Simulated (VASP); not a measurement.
A run of VASP 6.6.1 is set up as follows.

Contents of INCAR:

```
SYSTEM = SrO
PREC     = Accurate       ! precision mode
ENCUT    = 600            ! plane-wave cutoff, eV
EDIFF    = 1E-6           ! SCF threshold, eV
ISMEAR   = 0              ! smearing method
SIGMA    = 0.02           ! smearing width, eV
LREAL    = .False.        ! projectors in reciprocal space
LASPH    = .True.         ! aspherical terms in the spheres
NELM     = 120            ! most SCF steps
ALGO     = Normal         ! electronic algorithm
ISIF     = 2              ! what is computed and relaxed
LWAVE    = .False.        ! write WAVECAR
LCHARG   = .True.         ! write CHGCAR
GGA      = PE             ! functional
LELF     = .True.         ! ELF
LVHAR    = .True.       
NBANDS   = 15             ! bands
GGA_COMPAT= .False.
```

KPOINTS

```
regular mesh
0
Gamma
  8 8 8
  0 0 0
```

Contents of POSCAR:

```
SrO
1.0
    0.0000000000      2.5489000000      2.5489000000
    2.5489000000      0.0000000000      2.5489000000
    2.5489000000      2.5489000000      0.0000000000
Sr O
1 1
Direct
    0.0000000000      0.0000000000      0.0000000000
    0.5000000000      0.5000000000      0.5000000000
```

Potentials or basis: VASP PAW PBE potentials, release 64 (Sr_sv, O).

Launch:

```console
$ cat potpaw_PBE.64/Sr_sv/POTCAR potpaw_PBE.64/O/POTCAR > POTCAR
$ mpirun -np 1 vasp_std > vasp.out
```

(1) What does it give for the band gap on the k mesh?

(2) Predict the pressure.

Results:

(1) 3.25 eV (least direct gap 3.32 eV).

(2) 6.0 GPa.

Caveat: the cell stands under pressure.

Time and hardware: the PBE single point behind this (2 atoms in its input) took 28 s of wall time on one MPI rank of Intel Xeon (Emerald Rapids). The host was shared with other jobs, which can slow a run.
